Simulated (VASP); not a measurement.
# BaTiO3 (Cm) in VASP: single point with r2SCAN

Aim: the single point of BaTiO3 with r2SCAN.

Program: VASP 6.6.1. These are calculated values, not measurements. Logs are shortened: lines on timing, memory, paths and dates and some standing lists are left out, and cuts for length are marked.

## Step 1: The cell of the first run

The structure is monoclinic, space group Cm (No. 8). The conventional cell has a = 5.648 Å, b = 5.648 Å, c = 12.129 Å, α = 90.00°, β = 98.93°, γ = 90.00°. Ba (site symmetry m) has 1 Ti at 2.21 Å and 10 O at 2.49 to 2.82 Å within 2.9 Å. Ba (site symmetry m) has 12 O at 2.82 Å and 8 Ti at 3.46 Å within 3.7 Å. Ba (site symmetry m) has 12 O at 2.82 Å and 8 Ti at 3.46 Å within 3.7 Å. Within 2.6 Å of Ti (site symmetry m) lie 5 O at 2.00 Å and 1 Ba at 2.21 Å. Ti (site symmetry m) has 6 O at 2.00 Å within 2.6 Å. Ti (site symmetry m) has 6 O at 2.00 Å within 2.6 Å. Within 2.6 Å of O (site symmetry m) lie 2 Ti at 2.00 Å. Within 2.6 Å of O (site symmetry m) lie 2 Ti at 2.00 Å.

## Step 2: Single point, r2SCAN (the part above a cut slid along it)

Input file POSCAR:

```
BaTiO3
1.0
   -3.9939696152      0.0000000000      0.0000000000
    0.0000000000     -3.9939696152      0.0000000000
   -1.3311900727      1.3311900727     11.9823115418
Ba Ti O
3 3 9
Direct
   -0.3055194450      1.3055194450      0.9166500000
   -0.0833194450      1.0833194450      0.2499833333
   -0.1944194450      1.1944194450      0.5833166667
    0.4722305550      0.5277694450      0.0833166667
    0.3611305550      0.6388694450      0.4166500000
    0.2500305550      0.7499694450      0.7499833333
    0.4166805550      0.5833194450      0.2499833333
    0.3055805550      0.6944194450      0.5833166667
    0.1944805550      0.8055194450      0.9166500000
    0.4722305550      0.0277694450      0.0833166667
    0.3611305550      0.1388694450      0.4166500000
    0.2500305550      0.2499694450      0.7499833333
    0.9722305550      0.5277694450      0.0833166667
    0.8611305550      0.6388694450      0.4166500000
    0.7500305550      0.7499694450      0.7499833333
```

Input file INCAR.step1:

```
  PREC = Accurate
  ENCUT = 520
  ISMEAR = 0
  SIGMA = 0.05
  LREAL = Auto
  LASPH = T
  NELM = 100
  NBANDS = 73
  GGA = PE
  ALGO = Normal
  EDIFF = 1E-4
  LWAVE = T
  LCHARG = F
```

Input file INCAR.step2:

```
  PREC = Accurate
  ENCUT = 520
  EDIFF = 1E-6
  ISMEAR = 0
  SIGMA = 0.05
  LREAL = Auto
  LASPH = T
  NELM = 100
  ALGO = Normal
  ISIF = 2
  LWAVE = F
  LCHARG = F
  METAGGA = R2SCAN
  LMIXTAU = T
  NBANDS = 73
  ISTART = 1
```

Input file KPOINTS:

```
Automatic mesh
0
Gamma
  7 7 3
```

Potentials or basis: VASP PAW PBE potentials, release 64 (Ba_sv, Ti_sv, O).

The run is started by

```
$ cat potpaw_PBE.64/Ba_sv/POTCAR potpaw_PBE.64/Ti_sv/POTCAR potpaw_PBE.64/O/POTCAR > POTCAR
$ cp INCAR.step1 INCAR
$ mpirun -np 1 vasp_std > vasp.out
$ cp INCAR.step2 INCAR
$ mpirun -np 1 vasp_std > vasp.out
```

OUTCAR:

```text
PREC = Accurate
   ENCUT = 520
   EDIFF = 1E-6
   ISMEAR = 0
   LREAL = Auto
   LASPH = T
   NELM = 100
   ISIF = 2
   METAGGA = R2SCAN
   ISTART = 1

 ion  position               nearest neighbor table
   1  0.694  0.306  0.917-   4 2.21  10 2.49  13 2.49   9 2.82   9 2.82   9 2.82   9 2.82  12 2.82
                            15 2.82  12 2.82  15 2.82   6 3.46   6 3.46   6 3.46   6 3.46   3 3.99
   2  0.917  0.083  0.250-   7 2.82   7 2.82   7 2.82   7 2.82  13 2.82  10 2.82  10 2.82  13 2.82
                            11 2.82  14 2.82  14 2.82  11 2.82   4 3.46   4 3.46   4 3.46   4 3.46
   3  0.806  0.194  0.583-   8 2.82   8 2.82   8 2.82   8 2.82  15 2.82  12 2.82  12 2.82  15 2.82
                            14 2.82  11 2.82  11 2.82  14 2.82   6 3.46   6 3.46   6 3.46   6 3.46
   4  0.472  0.528  0.083-  10 2.00  13 2.00  10 2.00  13 2.00   7 2.00   1 2.21   2 3.46   2 3.46
                             2 3.46   2 3.46
   5  0.361  0.639  0.417-  11 2.00  14 2.00  11 2.00  14 2.00   7 2.00   8 2.00   2 3.46   3 3.46
                             2 3.46   2 3.46   3 3.46   3 3.46   2 3.46   3 3.46
   6  0.250  0.750  0.750-  12 2.00  15 2.00  12 2.00  15 2.00   8 2.00   9 2.00   3 3.46   3 3.46
                             3 3.46   3 3.46   1 3.46   1 3.46   1 3.46   1 3.46
   7  0.417  0.583  0.250-   4 2.00   5 2.00   2 2.82   2 2.82   2 2.82   2 2.82
   8  0.306  0.694  0.583-   6 2.00   5 2.00   3 2.82   3 2.82   3 2.82   3 2.82
   9  0.194  0.806  0.917-   6 2.00   1 2.82   1 2.82   1 2.82   1 2.82
  10  0.472  0.028  0.083-   4 2.00   4 2.00   1 2.49   2 2.82   2 2.82
  11  0.361  0.139  0.417-   5 2.00   5 2.00   2 2.82   3 2.82   2 2.82   3 2.82
  12  0.250  0.250  0.750-   6 2.00   6 2.00   3 2.82   3 2.82   1 2.82   1 2.82
  13  0.972  0.528  0.083-   4 2.00   4 2.00   1 2.49   2 2.82   2 2.82
  14  0.861  0.639  0.417-   5 2.00   5 2.00   2 2.82   3 2.82   2 2.82   3 2.82
  15  0.750  0.750  0.750-   6 2.00   6 2.00   3 2.82   3 2.82   1 2.82   1 2.82

  LATTYP: Found a base centered monoclinic cell.
 ALAT       =     5.6483259975
 B/A-ratio  =     1.0000000000
 C/A-ratio  =     2.1474150445
 COS(beta)  =    -0.1552098654

  Lattice vectors:

 A1 = (   0.0000000000,  -3.9939696152,   0.0000000000)
 A2 = (   3.9939696152,   0.0000000000,   0.0000000000)
 A3 = (  -1.3311900727,   1.3311900727,  11.9823115418)

Analysis of symmetry for initial positions (statically):
=====================================================================
 Subroutine PRICEL returns:
 Original cell was already a primitive cell.

 Routine SETGRP: Setting up the symmetry group for a
 base centered monoclinic supercell.

 Subroutine GETGRP returns: Found  2 space group operations
 (whereof  2 operations were pure point group operations)
 out of a pool of  4 trial point group operations.
[... 163 lines left out ...]
  Fermi-wavevector in a.u.,A,eV,Ry     =   1.401797  2.649013 26.735932  1.965036
  Thomas-Fermi vector in A             =   2.524623
   LORBIT       =      0    0 simple, 1 ext, 2 COOP (PROOUT), +10 PAW based schemes
   METAGGA = R2SCAN    functional components
   LHFCALC =     F    Hartree Fock is set to
   AEXX    =    0.0000 exact exchange contribution
   IVDW    =     0    specifies the selected vdW correction
   LEPSILON=     F    determine dielectric tensor
   LRPA    =     F    only Hartree local field effects (RPA)
 non-spin polarized calculation
 Gauss-broadening in eV      SIGMA  =   0.05
  energy-cutoff  :      520.00
  volume of cell :      191.14
 maximum number of plane-waves:      5205
 NGX is ok and might be reduce to    30

 number of electron     119.9999969 magnetization

 Free energy of the ion-electron system (eV)
  ---------------------------------------------------
  ext. energy  EPLUGINS =         0.00000000
  ---------------------------------------------------
  free energy    TOTEN  =      -215.76403861 eV

  energy without entropy =     -215.76403861  energy(sigma->0) =     -215.76403861

 E-fermi :   4.4457     XC(G=0): -11.9396

 val. band max:        4.0806058290   @ k =   0.4286  -0.4286   0.3333
 cond. band min:       4.9081496611   @ k =   0.0000   0.0000   0.0000
 fundamental gap:      0.8275438322
 Fermi energy:         4.4457429223

 k-point     1 :       0.0000    0.0000    0.0000
  band No.  band energies     occupation
      1     -55.9432      2.00000
      2     -55.3662      2.00000
      3     -54.7875      2.00000
      4     -31.7911      2.00000
      5     -30.9687      2.00000
      6     -30.9325      2.00000
[... 1789 lines left out ...]
     71       8.1478      0.00000
     72       8.5665      0.00000

 [... further k-points ...]

 [bands above 72 left out]

------------------------ aborting loop because EDIFF is reached ----------------------------------------

  FORCE on cell =-STRESS in cart. coord.  units (eV):
  Direction    XX          YY          ZZ          XY          YZ          ZX
  --------------------------------------------------------------------------------------
  -------------------------------------------------------------------------------------
  Total       -0.0298999     -0.0298999     26.1005903      0.0176764     -6.8457940      6.8458504
  in kB       -0.2506286     -0.2506286    218.7815985      0.1481676    -57.3831372     57.3836101
  external PRESSURE =      72.7601138 kB  Pullay stress =       0.0000000 kB

 VOLUME and BASIS-vectors are now :
 -----------------------------------------------------------------------------
  energy-cutoff  :      520.00
  volume of cell :      191.14
      direct lattice vectors                 reciprocal lattice vectors
    -3.993969615  0.000000000  0.000000000    -0.250377468  0.000000000 -0.027816002
     0.000000000 -3.993969615  0.000000000     0.000000000 -0.250377468  0.027816002
    -1.331190073  1.331190073 11.982311542     0.000000000  0.000000000  0.083456351

 POSITION                                       TOTAL-FORCE (eV/Angst)
 -----------------------------------------------------------------------------------
     -3.99397     -0.00000     10.98359        -3.370825      3.370825    -11.897055
     -3.99397     -0.00000      2.99538        -0.028332      0.028332     -0.243315
     -3.99397      0.00000      6.98948        -0.003844      0.003844      0.169737
     -1.99698     -1.99698      0.99833         3.942627     -3.942627     11.906153
     -1.99698     -1.99698      4.99243         0.000544     -0.000544      0.961930
     -1.99698     -1.99698      8.98653         0.003011     -0.003011      1.769729
     -1.99698     -1.99698      2.99538         0.010866     -0.010866     -1.047909
     -1.99698     -1.99698      6.98948        -0.015571      0.015571     -0.977175
     -1.99698     -1.99698     10.98359        -0.253972      0.253972     -2.606126
     -1.99698      0.00000      0.99833        -0.436303     -0.047638      1.234075
     -1.99698     -0.00000      4.99243         0.001138      0.002869     -0.202286
     -1.99698     -0.00000      8.98653         0.151333      0.045441     -0.049774
     -3.99397     -1.99698      0.99833         0.047638      0.436303      1.234075
     -3.99397     -1.99698      4.99243        -0.002869     -0.001138     -0.202286
     -3.99397     -1.99698      8.98653        -0.045441     -0.151333     -0.049774
 -----------------------------------------------------------------------------------
    total drift:                                0.001219     -0.001219      0.010052

  FREE ENERGIE OF THE ION-ELECTRON SYSTEM (eV)
  ---------------------------------------------------
  free  energy   TOTEN  =      -215.7640386081 eV

  energy  without entropy=     -215.7640386081  energy(sigma->0) =     -215.76403861
```

OUTCAR.step1:

```text
PREC = Accurate
   ENCUT = 520
   ISMEAR = 0
   LREAL = Auto
   LASPH = T
[... 2083 lines left out ...]
     -1.99698     -0.00000      8.98653         0.147047      0.049710     -0.049998
     -3.99397     -1.99698      0.99833         0.067543      0.392487      1.149554
     -3.99397     -1.99698      4.99243        -0.004448     -0.000935     -0.187051
     -3.99397     -1.99698      8.98653        -0.049710     -0.147047     -0.049998
 -----------------------------------------------------------------------------------
    total drift:                               -0.004551      0.004551      0.002598

  FREE ENERGIE OF THE ION-ELECTRON SYSTEM (eV)
  ---------------------------------------------------
  free  energy   TOTEN  =      -113.3292161903 eV

  energy  without entropy=     -113.3292161903  energy(sigma->0) =     -113.32921619
```

OSZICAR.step1:

```text
N       E                     dE             d eps       ncg     rms          rms(c)
DAV:   1     0.160080303250E+04    0.16008E+04   -0.60039E+04  6496   0.179E+03
DAV:   2     0.146793646473E+03   -0.14540E+04   -0.13760E+04  6844   0.521E+02
DAV:   3    -0.125938165813E+03   -0.27273E+03   -0.26487E+03  8340   0.209E+02
DAV:   4    -0.144123165268E+03   -0.18185E+02   -0.18129E+02  9440   0.564E+01
DAV:   5    -0.145135257134E+03   -0.10121E+01   -0.10115E+01  9768   0.105E+01    0.413E+01
DAV:   6    -0.115043248053E+03    0.30092E+02   -0.20771E+02  9518   0.786E+01    0.253E+01
DAV:   7    -0.116118302582E+03   -0.10751E+01   -0.10062E+02  9324   0.471E+01    0.146E+01
DAV:   8    -0.113813409619E+03    0.23049E+01   -0.67932E+00  9483   0.150E+01    0.778E+00
DAV:   9    -0.113682910140E+03    0.13050E+00   -0.54264E+00  9256   0.142E+01    0.699E+00
DAV:  10    -0.113385072682E+03    0.29784E+00   -0.24540E+00  9327   0.706E+00    0.285E+00
DAV:  11    -0.113342448417E+03    0.42624E-01   -0.64220E-01  9231   0.346E+00    0.118E+00
DAV:  12    -0.113331855083E+03    0.10593E-01   -0.16472E-01  9152   0.175E+00    0.767E-01
DAV:  13    -0.113329287054E+03    0.25680E-02   -0.28936E-02  8823   0.904E-01    0.167E-01
DAV:  14    -0.113329238335E+03    0.48719E-04   -0.43884E-03  8591   0.332E-01    0.102E-01
DAV:  15    -0.113329216190E+03    0.22144E-04   -0.77205E-04  7718   0.138E-01
   1 F= -.11332922E+03 E0= -.11332922E+03  d E =-.293810E-19
```

Run time: 82 min. Hardware: 1 thread of Oxide Virtual Turin-like, shared host; peak memory 0.51 GiB.

Results:

- Free energy: -215.7640 eV
- Pressure: 7.3 GPa
- Largest force: 13.147 eV/Å
- Band gap on the k mesh: 0.83 eV (least direct gap 1.01 eV)

Forces in eV/Å, atoms in the order of the input:
```
Ba   -3.371   3.371 -11.897
Ba   -0.028   0.028  -0.243
Ba   -0.004   0.004   0.170
Ti    3.943  -3.943  11.906
Ti    0.001  -0.001   0.962
Ti    0.003  -0.003   1.770
O     0.011  -0.011  -1.048
O    -0.016   0.016  -0.977
O    -0.254   0.254  -2.606
O    -0.436  -0.048   1.234
O     0.001   0.003  -0.202
O     0.151   0.045  -0.050
O     0.048   0.436   1.234
O    -0.003  -0.001  -0.202
O    -0.045  -0.151  -0.050
```

Caveat: the cell differs from its parent crystal (the part above a cut slid along it); the stress differs along the axes, from -0 to 22 GPa; the PAW data sets were made with another functional, which shifts forces and pressure a little; spin-orbit coupling is left out, which moves the levels of the heavy elements. A k mesh can miss the band edges.
